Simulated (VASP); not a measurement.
# AlB17N17 (a cell with a defect) in VASP: notebook, part 2 of 2

VASP 6.6.1. Earlier steps stand in the parts before.

## Step 4: Single point, PBE

File INCAR:

```
ALGO = Normal ; EDIFF = 1E-6
ENCUT = 520 ; GGA = PE
GGA_COMPAT = F ; ISIF = 2
ISMEAR = -1 ; LASPH = T
LCHARG = F ; LREAL = Auto
LWAVE = F ; NBANDS = 92
NELECT = 136.0 ; NELM = 120
PREC = Accurate ; SIGMA = 0.01
```

File KPOINTS:

```
Automatic mesh
0
Gamma
  1 1 1
  0.25 0.25 0.25
```

File POSCAR:

```
AlB17N17
1.0
    7.4650312800      0.0000000000      0.0000000000
   -3.7325156400      6.4649067300      0.0000000000
    0.0000000000      0.0000000000      6.4954828800
B N Al
17 17 1
Direct
    0.1010489797      0.2268713318      0.2159626968
    0.1594807856      0.0745398225      0.9074092117
    0.1038544848      0.5576774965      0.2495404930
    0.2095844840      0.4317896787      0.7893839603
    0.1019907945      0.8840698310      0.2210593156
    0.2091746976      0.7639251742      0.8074846931
    0.4396050064      0.2213086839      0.2159354471
    0.5844149541      0.0685842841      0.7655954287
    0.4341585982      0.5605462153      0.2426869609
    0.4368488175      0.8895153852      0.2425808872
    0.5460938429      0.7565430105      0.7621002305
    0.7730522020      0.2249627196      0.2461604517
    0.8880955303      0.0920783586      0.7436898979
    0.7774646180      0.5597746651      0.2483921565
    0.8907134891      0.4379665660      0.7480649383
    0.7712815552      0.8908809114      0.2418808623
    0.8861361382      0.7624150210      0.7514666870
    0.1031989665      0.2063253278      0.8014267909
    0.2151837255      0.1128084334      0.1518544530
    0.1031396049      0.5436310448      0.7986694901
    0.2143874602      0.4455427000      0.2414585688
    0.1004135489      0.8757434927      0.8234288503
    0.2154965837      0.7809992024      0.2501476842
    0.5478929177      0.1137513704      0.2359570533
    0.4240582330      0.5374410096      0.7497611940
    0.5448771661      0.4429080139      0.2768208358
    0.4335078647      0.8732597756      0.7914769533
    0.5483264373      0.7798568812      0.2459931047
    0.7805853170      0.2126991243      0.7267097901
    0.8827514341      0.1132330334      0.2412337972
    0.7904855123      0.5473099842      0.7027171165
    0.8819143665      0.4462130887      0.2451471322
    0.7693130146      0.8701910538      0.7396841911
    0.8822018213      0.7798542517      0.2402347953
    0.5520381589      0.4573762814      0.5770500930
```

Potentials or basis: VASP PAW PBE potentials, release 64 (B, N, Al).

On the command line:

```console
cat potpaw_PBE.64/B/POTCAR potpaw_PBE.64/N/POTCAR potpaw_PBE.64/Al/POTCAR > POTCAR
mpirun -np 1 vasp_std > vasp.out
```

OUTCAR:

```text
EDIFF = 1E-6
   ENCUT = 520
   GGA = PE
   ISIF = 2
   ISMEAR = -1
   LASPH = T
   LREAL = Auto
   NELECT = 136.0
   NELM = 120
   PREC = Accurate

 ion  position               nearest neighbor table
   1  0.101  0.227  0.216-  30 1.42  21 1.42  19 1.53
   2  0.159  0.075  0.907-  18 1.43  22 1.43  19 1.63
   3  0.104  0.558  0.250-  32 1.44  21 1.44  23 1.44
   4  0.210  0.432  0.789-  25 1.41  20 1.41  18 1.46
   5  0.102  0.884  0.221-  23 1.41  34 1.43  19 1.55
   6  0.209  0.764  0.807-  20 1.43  22 1.43  27 1.45
   7  0.440  0.221  0.216-  24 1.40  26 1.49  19 1.51
   8  0.584  0.069  0.766-  27 1.33  29 1.34
   9  0.434  0.561  0.243-  28 1.42  21 1.42  26 1.49  35 2.60
  10  0.437  0.890  0.243-  28 1.43  23 1.43  24 1.45
  11  0.546  0.757  0.762-  25 1.42  33 1.45  27 1.49  35 2.56
  12  0.773  0.225  0.246-  32 1.43  30 1.43  24 1.46
  13  0.888  0.092  0.744-  33 1.44  18 1.44  29 1.48
  14  0.777  0.560  0.248-  32 1.41  34 1.42  26 1.51  35 2.59
  15  0.891  0.438  0.748-  31 1.39  20 1.41  29 1.46
  16  0.771  0.891  0.242-  34 1.43  30 1.44  28 1.44
  17  0.886  0.762  0.751-  31 1.43  33 1.45  22 1.46  35 2.65
  18  0.103  0.206  0.801-   2 1.43  13 1.44   4 1.46
  19  0.215  0.113  0.152-   7 1.51   1 1.53   5 1.55   2 1.63
  20  0.103  0.544  0.799-  15 1.41   4 1.41   6 1.43
  21  0.214  0.446  0.241-   9 1.42   1 1.42   3 1.44
  22  0.100  0.876  0.823-   2 1.43   6 1.43  17 1.46
  23  0.215  0.781  0.250-   5 1.41  10 1.43   3 1.44
  24  0.548  0.114  0.236-   7 1.40  10 1.45  12 1.46
  25  0.424  0.537  0.750-   4 1.41  11 1.42  35 1.76
  26  0.545  0.443  0.277-   7 1.49   9 1.49  14 1.51  35 1.95
  27  0.434  0.873  0.791-   8 1.33   6 1.45  11 1.49
  28  0.548  0.780  0.246-   9 1.42  10 1.43  16 1.44
  29  0.781  0.213  0.727-   8 1.34  15 1.46  13 1.48
  30  0.883  0.113  0.241-   1 1.42  12 1.43  16 1.44
  31  0.790  0.547  0.703-  15 1.39  17 1.43  35 1.76
  32  0.882  0.446  0.245-  14 1.41  12 1.43   3 1.44
  33  0.769  0.870  0.740-  13 1.44  11 1.45  17 1.45
  34  0.882  0.780  0.240-  14 1.42   5 1.43  16 1.43
  35  0.552  0.457  0.577-  31 1.76  25 1.76  26 1.95  11 2.56  14 2.59   9 2.60  17 2.65

  LATTYP: Found a hexagonal cell.
 ALAT       =     7.4650312800
 C/A-ratio  =     0.8701213212

  Lattice vectors:

 A1 = (   7.4650312800,   0.0000000000,   0.0000000000)
 A2 = (  -3.7325156400,   6.4649067300,   0.0000000000)
 A3 = (   0.0000000000,   0.0000000000,   6.4954828800)

Analysis of symmetry for initial positions (statically):
=====================================================================
 Subroutine PRICEL returns:
 Original cell was already a primitive cell.

 Routine SETGRP: Setting up the symmetry group for a
 hexagonal supercell.

 Subroutine GETGRP returns: Found  1 space group operations
 (whereof  1 operations were pure point group operations)
 out of a pool of 24 trial point group operations.

The static configuration has the point symmetry C_1 .

Analysis of symmetry for dynamics (positions and initial velocities):
=====================================================================
 Subroutine PRICEL returns:
 Original cell was already a primitive cell.

[... 125 lines left out ...]

 Found      6 irreducible k-points:

 Following reciprocal coordinates:
            Coordinates               Weight
  0.250000  0.250000  0.250000      2.000000
 -0.250000  0.500000  0.250000      2.000000
  0.500000  0.250000  0.250000      2.000000
 -0.250000 -0.250000  0.250000      2.000000
  0.250000  0.500000  0.250000      2.000000
  0.500000 -0.250000  0.250000      2.000000
   k-points           NKPTS =      6   k-points in BZ     NKDIM =      6   number of bands    NBANDS=     92
   number of dos      NEDOS =    301   number of ions     NIONS =     35
   total plane-waves  NPLWV = 150528
   dimension x,y,z NGX =    56 NGY =   56 NGZ =   48
   dimension x,y,z NGXF=   112 NGYF=  112 NGZF=   96
   ions per type =              17  17   1
   NGX,Y,Z   is equivalent  to a cutoff of  12.47, 12.47, 12.29 a.u.
   NGXF,Y,Z  is equivalent  to a cutoff of  24.94, 24.94, 24.57 a.u.
 SYSTEM =  unknown system
   PREC   = accura    normal or accurate (medium, high low for compatibility)
   ISTART =      0    job   : 0-new  1-cont  2-samecut
   ICHARG =      2    charge: 1-file 2-atom 10-const
   ISPIN  =      1    spin polarized calculation?
   LNONCOLLINEAR =      F non collinear calculations
   LSORBIT =      F    spin-orbit coupling
   LASPH  =      T    aspherical Exc in radial PAW
   ENCUT  =  520.0 eV  38.22 Ry    6.18 a.u.  13.88 13.88 12.08*2*pi/ulx,y,z
   NELM   =    120;   NELMIN=  2; NELMDL= -5     # of ELM steps
   EDIFF  = 0.1E-05   stopping-criterion for ELM
   LREAL  =      T    real-space projection
   EDIFFG = 0.1E-04   stopping-criterion for IOM
   NSW    =      0    number of steps for IOM
   IBRION =     -1    ionic relax: 0-MD 1-quasi-New 2-CG
   NFREE  =      0    steps in history (QN), initial steepest desc. (CG)
   ISIF   =      2    stress and relaxation
   ISYM   =      2    0-nonsym 1-usesym 2-fastsym
   POTIM  = 0.5000    time-step for ionic-motion
   TEBEG  =    0.0;   TEEND  =   0.0 temperature during run
   PSTRESS=    0.0 pullay stress
   NELECT =     136.0000    total number of electrons
   NUPDOWN=      -1.0000    fix difference up-down
   EMIN   =  10.00;   EMAX   =-10.00  energy-range for DOS
   EFERMI =   0.00;   METHOD = LEGACY
   ISMEAR =    -1;   SIGMA  =   0.01  broadening in eV -4-tet -1-fermi 0-gaus
   EFERMI_NEDOS =   21; number of points for ismear=-14 and -15
   IALGO  =     38    algorithm
   IMIX   =      4    mixing-type and parameters
     AMIX     =   0.40;   BMIX     =  1.00
     AMIX_MAG =   1.60;   BMIX_MAG =  1.00
  volume/ion in A,a.u.               =       8.96        60.44
  Fermi-wavevector in a.u.,A,eV,Ry     =   1.239327  2.341989 20.897626  1.535932
  Thomas-Fermi vector in A             =   2.373815
   LORBIT       =      0    0 simple, 1 ext, 2 COOP (PROOUT), +10 PAW based schemes
   GGA     = PE    functional components
   LHFCALC =     F    Hartree Fock is set to
   AEXX    =    0.0000 exact exchange contribution
   IVDW    =     0    specifies the selected vdW correction
   LEPSILON=     F    determine dielectric tensor
   LRPA    =     F    only Hartree local field effects (RPA)
 non-spin polarized calculation
  energy-cutoff  :      520.00
  volume of cell :      313.48
 maximum number of plane-waves:      8452
   NGX = 27   NGY = 27   NGZ = 25

 number of electron     135.9999996 magnetization

 Free energy of the ion-electron system (eV)
  ---------------------------------------------------
  ext. energy  EPLUGINS =         0.00000000
  ---------------------------------------------------
  free energy    TOTEN  =      -308.77321095 eV

  energy without entropy =     -308.77321095  energy(sigma->0) =     -308.77321095

 E-fermi :   3.0605     XC(G=0): -10.0126

 val. band max:        2.7922864779   @ k =   0.2500   0.2500   0.2500
 cond. band min:       5.0762919338   @ k =  -0.2500  -0.2500   0.2500
 fundamental gap:      2.2840054559
 Fermi energy:         3.0604624065

 k-point     1 :       0.2500    0.2500    0.2500
  band No.  band energies     occupation
      1     -15.1171      2.00000
      2     -14.7754      2.00000
      3     -14.4899      2.00000
      4     -14.2718      2.00000
      5     -13.9454      2.00000
      6     -13.5258      2.00000
[... 487 lines left out ...]
     79       8.9893      0.00000
     80       9.2254      0.00000
 [bands above 80 left out]

------------------------ aborting loop because EDIFF is reached ----------------------------------------

  FORCE on cell =-STRESS in cart. coord.  units (eV):
  Direction    XX          YY          ZZ          XY          YZ          ZX
  --------------------------------------------------------------------------------------
  -------------------------------------------------------------------------------------
  Total        8.4209212     -1.5259794    -20.2566840     -1.4499511      0.0136530      0.4530034
  in kB       43.0392652     -7.7992693   -103.5317601     -7.4106891      0.0697803      2.3152969
  external PRESSURE =     -22.7639214 kB  Pullay stress =       0.0000000 kB

 VOLUME and BASIS-vectors are now :
 -----------------------------------------------------------------------------
  energy-cutoff  :      520.00
  volume of cell :      313.48
      direct lattice vectors                 reciprocal lattice vectors
     7.465031280  0.000000000  0.000000000     0.133957912  0.077340636  0.000000000
    -3.732515640  6.464906730  0.000000000     0.000000000  0.154681273  0.000000000
     0.000000000  0.000000000  6.495482880     0.000000000  0.000000000  0.153953142

 POSITION                                       TOTAL-FORCE (eV/Angst)
 -----------------------------------------------------------------------------------
     -0.09247      1.46670      1.40278        -0.147864      0.076377      0.101728
      0.91231      0.48189      5.89406         0.020494     -0.064365      0.045458
     -1.30626      3.60533      1.62089        -0.193128      0.125850      0.008446
     -0.04711      2.79148      5.12743         0.253064     -0.132221      0.019450
     -2.53844      5.71543      1.43589        -0.078295      0.030683     -0.046544
     -1.28987      4.93870      5.24500         0.081871     -0.036419      0.010552
[... 27 lines left out ...]
      3.67485      5.04169      1.56044         0.067306     -0.060072      0.024573
      2.41382      2.95689      3.74822         0.080477      0.001838     -0.065676
 -----------------------------------------------------------------------------------
    total drift:                                0.003257     -0.000144     -0.000987

  FREE ENERGIE OF THE ION-ELECTRON SYSTEM (eV)
  ---------------------------------------------------
  free  energy   TOTEN  =      -308.7732109509 eV

  energy  without entropy=     -308.7732109509  energy(sigma->0) =     -308.77321095
```

Wall time 9.7 min (1 thread of Intel Xeon 8481C, shared host); peak memory 0.43 GiB.

What came out:

```
Free energy   : -308.7732 eV
Largest force : 0.313 eV/Å
```

Forces on the atoms (eV/Å):
```
B   -0.148  0.076  0.102
B    0.020 -0.064  0.045
B   -0.193  0.126  0.008
B    0.253 -0.132  0.019
B   -0.078  0.031 -0.047
B    0.082 -0.036  0.011
B   -0.102  0.041 -0.001
B    0.040 -0.045 -0.088
B   -0.184  0.098 -0.034
B   -0.164  0.123  0.000
B    0.147 -0.112 -0.036
B   -0.229  0.040 -0.037
B    0.130 -0.045  0.060
B   -0.055  0.028  0.015
B    0.121  0.001 -0.011
B   -0.203  0.079  0.016
B    0.099 -0.095 -0.010
N   -0.132  0.013 -0.083
N    0.104  0.000 -0.067
N   -0.179  0.099 -0.010
N    0.188 -0.117 -0.047
N   -0.045  0.000 -0.059
N    0.105 -0.183  0.020
N    0.158 -0.043  0.004
N   -0.124  0.092  0.156
N    0.024 -0.133  0.086
N   -0.127  0.135  0.077
N    0.249 -0.140  0.000
N   -0.198  0.055  0.051
N    0.196 -0.141 -0.026
N    0.051  0.289 -0.106
N    0.158 -0.054 -0.008
N   -0.111  0.073  0.040
N    0.067 -0.060  0.025
Al   0.080  0.002 -0.066
```

Levels at points of the mesh, in eV from the Fermi level:
```csv
k point,band 66,band 67,band 68,band 69,band 70,band 71
"(0.25, 0.25, 0.25)",-0.80,-0.57,-0.27,2.05,3.37,3.80
```

Caveat: the cell carries a net charge on a neutralising background, which shifts energy and pressure; the cell is charged against a uniform background, so pressure and absolute levels hang on convention.
